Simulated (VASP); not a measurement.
# Hf4Si3O16 (a cell with a defect) in VASP: further runs

The runs below take Hf4Si3O16 (a cell with a defect) through single point, with PBE.

All numbers are computed with VASP 6.6.1; they aren't measurements. Logs are shortened: lines on timing, memory, paths and dates and some standing lists are left out, and cuts for length are marked.

### 1 The cell of the first run

The cell holds a defect, 23 atoms: a = 6.645 Å, b = 6.645 Å, c = 6.014 Å, α = 90.00°, β = 90.00°, γ = 90.00°.

### 2 Single point, PBE

Input file INCAR:

```
SYSTEM = Hf4Si3O16
PREC = Accurate ; ENCUT = 520
EDIFF = 1E-6 ; ISMEAR = -1
SIGMA = 0.01 ; LREAL = .FALSE.
LASPH = .TRUE. ; NELM = 120
ALGO = Normal ; ISIF = 2
LWAVE = .FALSE. ; LCHARG = .FALSE.
GGA = PE ; NBANDS = 91
GGA_COMPAT = .FALSE.
```

Input file KPOINTS:

```
Automatic mesh
0
Gamma
  1 1 1
  0.25 0.25 0.25
```

Input file POSCAR:

```
Hf4Si3O16
1.0
    6.6453439200      0.0000000000      0.0000000000
    0.0000000000      6.6453439200      0.0000000000
    0.0000000000      0.0000000000      6.0143162900
Hf Si O
4 3 16
Direct
    0.0084742040      0.0031385885      0.0108969992
    0.5569182039      0.4697082706      0.5247780209
   -0.0540539368      0.5099901586      0.2292642976
    0.4982226714     -0.0314554074      0.7589404647
    0.3542955832      0.4492193385      0.9577529219
    0.5128536673     -0.0266779270      0.2613868184
   -0.0036547394      0.0064366872      0.5114273762
   -0.0084230404      0.8170468023      0.3394427399
    0.4926067092      0.2854913189      0.8199334325
    0.2493174198      0.4798242256      0.3834944637
    0.6867801057     -0.0289419182      0.0691767742
    0.3234156164     -0.0253099015      0.0850886411
    0.8442171041      0.5005754465      0.5612385244
   -0.0231237091      0.1828954249      0.3181746532
    0.4282172652      0.6440810365      0.8073328315
    0.3051553124      0.5970611977      0.1988560199
    0.8212164887      0.0169289959      0.7036192970
    0.0005512130      0.7011423421      0.9560335245
    0.5116913498      0.1578946120      0.4418086565
    0.1323997690      0.3356383096      0.9793299381
    0.5325068262      0.7957810858      0.4522603849
    0.1873061823      0.0082951312      0.6842719607
    0.6498923234      0.4589475032      0.1808878927
```

Potentials or basis: VASP PAW PBE potentials, release 64 (Hf_pv, Si, O).

On the command line:

```sh
> cat potpaw_PBE.64/Hf_pv/POTCAR potpaw_PBE.64/Si/POTCAR potpaw_PBE.64/O/POTCAR > POTCAR
> mpirun -np 1 vasp_std > vasp.out
```

OUTCAR:

```text
SYSTEM = Hf4Si3O16
   PREC = Accurate
   ENCUT = 520
   EDIFF = 1E-6
   ISMEAR = -1
   LREAL = .FALSE.
   LASPH = .TRUE.
   NELM = 120
   ISIF = 2
   GGA = PE

 ion  position               nearest neighbor table
   1  0.008  0.003  0.011-  18 2.03  12 2.15  11 2.18  14 2.21  17 2.23  22 2.30   8 2.33  20 2.37
                             7 3.01   7 3.01   3 3.55   4 3.60   3 3.64   4 3.72
   2  0.557  0.470  0.525-  13 1.93  19 2.15  23 2.16   9 2.20  10 2.21  21 2.22  15 2.23  16 2.71
                             5 2.93   3 3.15   4 3.62   4 3.64
   3  0.946  0.510  0.229-  23 2.02  18 2.11  13 2.11   8 2.17  10 2.23  14 2.25  20 2.27  16 2.46
                             2 3.15   5 3.19   1 3.55   1 3.64
   4  0.498  0.969  0.759-  22 2.13   9 2.14  21 2.18  17 2.20  15 2.22  11 2.25  12 2.28  19 2.29
                             6 2.99   6 3.02   1 3.60   2 3.62   2 3.64   1 3.72
   5  0.354  0.449  0.958-   9 1.65  15 1.65  20 1.66  16 1.78  23 2.38   2 2.93   3 3.19
   6  0.513  0.973  0.261-  11 1.63  19 1.64  12 1.65  21 1.65   4 2.99   4 3.02
   7  0.996  0.006  0.511-   8 1.63  22 1.64  17 1.64  14 1.66   1 3.01   1 3.01
   8  0.992  0.817  0.339-   7 1.63   3 2.17   1 2.33
   9  0.493  0.285  0.820-   5 1.65   4 2.14   2 2.20
  10  0.249  0.480  0.383-  16 1.41   2 2.21   3 2.23
  11  0.687  0.971  0.069-   6 1.63   1 2.18   4 2.25
  12  0.323  0.975  0.085-   6 1.65   1 2.15   4 2.28
  13  0.844  0.501  0.561-   2 1.93   3 2.11
  14  0.977  0.183  0.318-   7 1.66   1 2.21   3 2.25
  15  0.428  0.644  0.807-   5 1.65   4 2.22   2 2.23
  16  0.305  0.597  0.199-  10 1.41   5 1.78   3 2.46   2 2.71
  17  0.821  0.017  0.704-   7 1.64   4 2.20   1 2.23
  18  0.001  0.701  0.956-   1 2.03   3 2.11
  19  0.512  0.158  0.442-   6 1.64   2 2.15   4 2.29
  20  0.132  0.336  0.979-   5 1.66   3 2.27   1 2.37
  21  0.533  0.796  0.452-   6 1.65   4 2.18   2 2.22
  22  0.187  0.008  0.684-   7 1.64   4 2.13   1 2.30
  23  0.650  0.459  0.181-   3 2.02   2 2.16   5 2.38

  LATTYP: Found a simple tetragonal cell.
 ALAT       =     6.6453439200
 C/A-ratio  =     0.9050421411

  Lattice vectors:

 A1 = (   6.6453439200,   0.0000000000,   0.0000000000)
 A2 = (   0.0000000000,   6.6453439200,   0.0000000000)
 A3 = (   0.0000000000,   0.0000000000,   6.0143162900)

Analysis of symmetry for initial positions (statically):
=====================================================================
 Subroutine PRICEL returns:
 Original cell was already a primitive cell.

 Routine SETGRP: Setting up the symmetry group for a
 simple tetragonal supercell.

 Subroutine GETGRP returns: Found  1 space group operations
 (whereof  1 operations were pure point group operations)
 out of a pool of 16 trial point group operations.

The static configuration has the point symmetry C_1 .

Analysis of symmetry for dynamics (positions and initial velocities):
=====================================================================
 Subroutine PRICEL returns:
 Original cell was already a primitive cell.

 Routine SETGRP: Setting up the symmetry group for a
 simple tetragonal supercell.

 Subroutine GETGRP returns: Found  1 space group operations
 (whereof  1 operations were pure point group operations)
 out of a pool of 16 trial point group operations.

The dynamic configuration has the point symmetry C_1 .

 Subroutine INISYM returns: Found  1 space group operations
 (whereof  1 operations are pure point group operations),
 and found     1 'primitive' translations

----------------------------------------------------------------------------------------

                                     Primitive cell

  volume of cell :     265.5958

  direct lattice vectors                    reciprocal lattice vectors
     6.645343920  0.000000000  0.000000000     0.150481301  0.000000000  0.000000000
     0.000000000  6.645343920  0.000000000     0.000000000  0.150481301  0.000000000
     0.000000000  0.000000000  6.014316290     0.000000000  0.000000000  0.166269939

  length of vectors
     6.645343920  6.645343920  6.014316290     0.150481301  0.150481301  0.166269939

  position of ions in fractional coordinates (direct lattice)
     0.008474204  0.003138589  0.010896999
     0.556918204  0.469708271  0.524778021
     0.945946063  0.509990159  0.229264298
     0.498222671  0.968544593  0.758940465
     0.354295583  0.449219339  0.957752922
     0.512853667  0.973322073  0.261386818
[... 15 lines left out ...]
     0.187306182  0.008295131  0.684271961
     0.649892323  0.458947503  0.180887893

  ion indices of the primitive-cell ions
   primitive index   ion index
                 1           1
                 2           2
                 3           3
                 4           4
                 5           5
                 6           6
[... 15 lines left out ...]
                22          22
                23          23

----------------------------------------------------------------------------------------

 KPOINTS: Automatic mesh

Automatic generation of k-mesh.
 Grid dimensions read from file:
 generate k-points for:    1    1    1

 Generating k-lattice:

  Cartesian coordinates                     Fractional coordinates (reciprocal lattice)
     0.150481301  0.000000000  0.000000000     1.000000000  0.000000000  0.000000000
     0.000000000  0.150481301  0.000000000     0.000000000  1.000000000  0.000000000
     0.000000000  0.000000000  0.166269939     0.000000000  0.000000000  1.000000000

  Length of vectors
     0.150481301  0.150481301  0.166269939

  Shift w.r.t. Gamma in fractional coordinates (k-lattice)
     0.250000000  0.250000000  0.250000000

 Subroutine IBZKPT returns following result:
 ===========================================

 Found      4 irreducible k-points:

 Following reciprocal coordinates:
            Coordinates               Weight
  0.250000  0.250000  0.250000      2.000000
 -0.250000  0.250000  0.250000      2.000000
 -0.250000 -0.250000  0.250000      2.000000
  0.250000 -0.250000  0.250000      2.000000
   k-points           NKPTS =      4   k-points in BZ     NKDIM =      4   number of bands    NBANDS=     91
   number of dos      NEDOS =    301   number of ions     NIONS =     23
   total plane-waves  NPLWV = 120000
   dimension x,y,z NGX =    50 NGY =   50 NGZ =   48
   dimension x,y,z NGXF=   100 NGYF=  100 NGZF=   96
   ions per type =               4   3  16
   NGX,Y,Z   is equivalent  to a cutoff of  12.51, 12.51, 13.27 a.u.
   NGXF,Y,Z  is equivalent  to a cutoff of  25.02, 25.02, 26.54 a.u.
 SYSTEM =  Hf4Si3O16
   PREC   = accura    normal or accurate (medium, high low for compatibility)
   ISTART =      0    job   : 0-new  1-cont  2-samecut
   ICHARG =      2    charge: 1-file 2-atom 10-const
   ISPIN  =      1    spin polarized calculation?
   LNONCOLLINEAR =      F non collinear calculations
   LSORBIT =      F    spin-orbit coupling
   LASPH  =      T    aspherical Exc in radial PAW
   ENCUT  =  520.0 eV  38.22 Ry    6.18 a.u.  12.36 12.36 11.18*2*pi/ulx,y,z
   NELM   =    120;   NELMIN=  2; NELMDL= -5     # of ELM steps
   EDIFF  = 0.1E-05   stopping-criterion for ELM
   LREAL  =      F    real-space projection
   EDIFFG = 0.1E-04   stopping-criterion for IOM
   NSW    =      0    number of steps for IOM
   IBRION =     -1    ionic relax: 0-MD 1-quasi-New 2-CG
   NFREE  =      0    steps in history (QN), initial steepest desc. (CG)
   ISIF   =      2    stress and relaxation
   ISYM   =      2    0-nonsym 1-usesym 2-fastsym
   POTIM  = 0.5000    time-step for ionic-motion
   TEBEG  =    0.0;   TEEND  =   0.0 temperature during run
   PSTRESS=    0.0 pullay stress
   NELECT =     148.0000    total number of electrons
   NUPDOWN=      -1.0000    fix difference up-down
   EMIN   =  10.00;   EMAX   =-10.00  energy-range for DOS
   EFERMI =   0.00;   METHOD = LEGACY
   ISMEAR =    -1;   SIGMA  =   0.01  broadening in eV -4-tet -1-fermi 0-gaus
   EFERMI_NEDOS =   21; number of points for ismear=-14 and -15
   IALGO  =     38    algorithm
   IMIX   =      4    mixing-type and parameters
     AMIX     =   0.40;   BMIX     =  1.00
     AMIX_MAG =   1.60;   BMIX_MAG =  1.00
  volume/ion in A,a.u.               =      11.55        77.93
  Fermi-wavevector in a.u.,A,eV,Ry     =   1.347168  2.545778 24.692682  1.814861
  Thomas-Fermi vector in A             =   2.474940
   LORBIT       =      0    0 simple, 1 ext, 2 COOP (PROOUT), +10 PAW based schemes
   GGA     = PE    functional components
   LHFCALC =     F    Hartree Fock is set to
   AEXX    =    0.0000 exact exchange contribution
   IVDW    =     0    specifies the selected vdW correction
   LEPSILON=     F    determine dielectric tensor
   LRPA    =     F    only Hartree local field effects (RPA)
 non-spin polarized calculation
  energy-cutoff  :      520.00
  volume of cell :      265.60
 maximum number of plane-waves:      7147
 NGX is ok and might be reduce to    50
   NGX = 25   NGY = 25   NGZ = 23

 number of electron     148.0000001 magnetization

 Free energy of the ion-electron system (eV)
  ---------------------------------------------------
  ext. energy  EPLUGINS =         0.00000000
  ---------------------------------------------------
  free energy    TOTEN  =      -196.21896314 eV

  energy without entropy =     -196.21134002  energy(sigma->0) =     -196.21515158

 E-fermi :   2.3906     XC(G=0): -10.6351

 val. band max:        2.3833583136   @ k =   0.2500  -0.2500   0.2500
 cond. band min:       2.3975863163   @ k =  -0.2500  -0.2500   0.2500
 fundamental gap:      0.0142280027
 Fermi energy:         2.3905704962

 k-point     1 :       0.2500    0.2500    0.2500
  band No.  band energies     occupation
      1     -27.2673      2.00000
      2     -27.2275      2.00000
      3     -27.2139      2.00000
      4     -27.0895      2.00000
      5     -27.0308      2.00000
      6     -26.9856      2.00000
[... 78 lines left out ...]
     85       8.9008      0.00000
     86       9.0918      0.00000

 k-point     2 :      -0.2500    0.2500    0.2500
  band No.  band energies     occupation
      1     -27.2660      2.00000
      2     -27.2325      2.00000
      3     -27.2097      2.00000
      4     -27.0917      2.00000
      5     -27.0272      2.00000
      6     -26.9852      2.00000
[... 78 lines left out ...]
     85       8.9430      0.00000
     86       9.0895      0.00000

 k-point     3 :      -0.2500   -0.2500    0.2500
  band No.  band energies     occupation
      1     -27.2672      2.00000
      2     -27.2276      2.00000
      3     -27.2139      2.00000
      4     -27.0893      2.00000
      5     -27.0313      2.00000
      6     -26.9840      2.00000
[... 78 lines left out ...]
     85       8.9947      0.00000
     86       9.1204      0.00000

 k-point     4 :       0.2500   -0.2500    0.2500
  band No.  band energies     occupation
      1     -27.2660      2.00000
      2     -27.2327      2.00000
      3     -27.2098      2.00000
      4     -27.0914      2.00000
      5     -27.0270      2.00000
      6     -26.9856      2.00000
[... 78 lines left out ...]
     85       8.9895      0.00000
     86       9.1778      0.00000
 [bands above 86 left out]

------------------------ aborting loop because EDIFF is reached ----------------------------------------

  FORCE on cell =-STRESS in cart. coord.  units (eV):
  Direction    XX          YY          ZZ          XY          YZ          ZX
  --------------------------------------------------------------------------------------
  -------------------------------------------------------------------------------------
  Total       -0.9955376     -2.2891579     -0.2428047     -3.9080018      1.4282760     -1.7128636
  in kB       -6.0054707    -13.8090928     -1.4646926    -23.5745903      8.6159178    -10.3326607
  external PRESSURE =      -7.0930854 kB  Pullay stress =       0.0000000 kB

 VOLUME and BASIS-vectors are now :
 -----------------------------------------------------------------------------
  energy-cutoff  :      520.00
  volume of cell :      265.60
      direct lattice vectors                 reciprocal lattice vectors
     6.645343920  0.000000000  0.000000000     0.150481301  0.000000000  0.000000000
     0.000000000  6.645343920  0.000000000     0.000000000  0.150481301  0.000000000
     0.000000000  0.000000000  6.014316290     0.000000000  0.000000000  0.166269939

 POSITION                                       TOTAL-FORCE (eV/Angst)
 -----------------------------------------------------------------------------------
      0.05631      0.02086      0.06554         0.027250     -0.069686      0.007607
      3.70091      3.12137      3.15618         0.082188      0.120391      0.014411
      6.28614      3.38906      1.37887         0.087547     -0.058465      0.230363
      3.31086      6.43631      4.56451         0.108498      0.189391     -0.153641
      2.35442      2.98522      5.76023         0.032048      0.002233      0.079314
      3.40809      6.46806      1.57206         0.011748     -0.079887      0.237381
[... 15 lines left out ...]
      1.24471      0.05512      4.11543         0.152741     -0.093100      0.164023
      4.31876      3.04986      1.08792         0.014583      0.151331      0.301480
 -----------------------------------------------------------------------------------
    total drift:                                0.001325     -0.001097     -0.001162

  FREE ENERGIE OF THE ION-ELECTRON SYSTEM (eV)
  ---------------------------------------------------
  free  energy   TOTEN  =      -196.2189631377 eV

  energy  without entropy=     -196.2113400228  energy(sigma->0) =     -196.21515158
```

It took 4.5 min on 1 thread of Intel Xeon 8481C, shared host; peak memory 0.37 GiB.

Results:

```yaml
Free_energy: -196.2190 eV
Pressure: -0.7 GPa
Largest_force: 0.419 eV/Å
Band_gap_on_the_k_mesh: 0.01 eV
```

Forces in eV/Å, atoms in the order of the input:
```
Hf   0.027 -0.070  0.008
Hf   0.082  0.120  0.014
Hf   0.088 -0.058  0.230
Hf   0.108  0.189 -0.154
Si   0.032  0.002  0.079
Si   0.012 -0.080  0.237
Si  -0.169  0.124 -0.116
O   -0.021 -0.124 -0.218
O   -0.022 -0.169 -0.131
O   -0.108 -0.206  0.287
O    0.140 -0.045 -0.154
O   -0.155  0.059 -0.111
O   -0.036 -0.085 -0.294
O    0.081  0.002 -0.126
O    0.074  0.111 -0.115
O    0.076  0.117 -0.395
O   -0.124 -0.007  0.210
O   -0.135  0.007  0.078
O   -0.011  0.052  0.014
O   -0.104  0.002  0.004
O   -0.003  0.000  0.185
O    0.153 -0.093  0.164
O    0.015  0.151  0.301
```

Stress tensor (GPa, compression positive):
```
-0.60 -2.36 -1.03
-2.36 -1.38  0.86
-1.03  0.86 -0.15
```

Caveat: spin-orbit coupling is left out, which moves the levels of the heavy elements.

### 3 Single point, PBE

Input file INCAR:

```
SYSTEM = Hf4Si3O16
PREC = Accurate
ENCUT = 520
EDIFF = 1E-6
ISMEAR = -1
SIGMA = 0.01
LREAL = .False.
LASPH = .True.
NELM = 120
ALGO = Normal
ISIF = 2
LWAVE = .False.
LCHARG = .True.
GGA = PE
LELF = .True.
LVHAR = .True.
NELECT = 152.0
NBANDS = 91
GGA_COMPAT = .False.
```

KPOINTS is that of step 2.

Input file POSCAR:

```
Hf4Si3O16
1.0
    6.6453439200      0.0000000000      0.0000000000
    0.0000000000      6.6453439200      0.0000000000
    0.0000000000      0.0000000000      6.0143162900
Hf Si O
4 3 16
Direct
   -0.0020767924      0.0044908135      0.0016558823
    0.5580174698      0.4946615314      0.5797407106
   -0.0071483133      0.4794629200      0.2982021419
    0.4915255011      0.0003594998      0.7223662326
    0.0694409508      0.5102948833      0.8131728968
    0.4929230209     -0.0005921439      0.2376720696
   -0.0028949593     -0.0111499120      0.5003394991
    0.0076649156      0.8048543558      0.3236341267
    0.5306074512      0.2865129364      0.8128503332
    0.2251955682      0.4948409051      0.5890546538
    0.6955609906     -0.0051762558      0.0877509553
    0.3158146554     -0.0062178874      0.0498721693
    0.8709267827      0.4723040730      0.6188073291
    0.0240341210      0.1681183116      0.3171015470
    0.5450420691      0.7122734439      0.8024676068
    0.2028354012      0.5385033556      0.0524011350
    0.7936836774      0.0234371617      0.6336013632
   -0.0192990764      0.7448813876      0.8393474431
    0.4730474506      0.1892111251      0.4050192711
   -0.0235683814      0.2962579550      0.9353861235
    0.4706603658      0.8161865007      0.4129249079
    0.1772767541      0.0257885825      0.6749731481
    0.7061515636      0.4995956628      0.2601244970
```

Potentials or basis: VASP PAW PBE potentials, release 64 (Hf_pv, Si, O).

On the command line:

```sh
> cat potpaw_PBE.64/Hf_pv/POTCAR potpaw_PBE.64/Si/POTCAR potpaw_PBE.64/O/POTCAR > POTCAR
> mpirun -np 1 vasp_std > vasp.out
```

Wall time 4.2 min (1 thread of Intel Xeon 8481C, shared host); peak memory 0.37 GiB.

It converged, with:

```yaml
Free_energy: -184.5020 eV
Largest_force: 0.623 eV/Å
```

Forces in eV/Å, atoms in the order of the input:
```
Hf   0.010 -0.003 -0.088
Hf  -0.062  0.067 -0.153
Hf   0.010  0.110 -0.028
Hf   0.005 -0.011 -0.070
Si  -0.402 -0.057 -0.209
Si   0.003  0.036 -0.113
Si   0.026  0.036 -0.035
O    0.018 -0.098 -0.083
O   -0.084 -0.004 -0.221
O    0.026  0.019 -0.027
O    0.214  0.056 -0.150
O   -0.153  0.092 -0.115
O   -0.241  0.124 -0.265
O   -0.030  0.093 -0.063
O   -0.007  0.026 -0.236
O    0.219 -0.130  0.569
O   -0.063 -0.069  0.246
O    0.039 -0.057  0.511
O    0.101  0.016  0.085
O    0.000 -0.109  0.148
O    0.093 -0.061  0.078
O    0.173 -0.080  0.173
O    0.104  0.003  0.045
```

Levels at points of the mesh, in eV from the Fermi level:
| k point | band 74 | band 75 | band 76 | band 77 | band 78 | band 79 |
| --- | --- | --- | --- | --- | --- | --- |
| (0.25, 0.25, 0.25) | -0.86 | -0.83 | -0.34 | 4.07 | 4.21 | 4.30 |

Caveat: the cell carries a net charge on a neutralising background, which shifts energy and pressure; the cell is charged against a uniform background, so pressure and absolute levels hang on convention; spin-orbit coupling is left out, which moves the levels of the heavy elements.
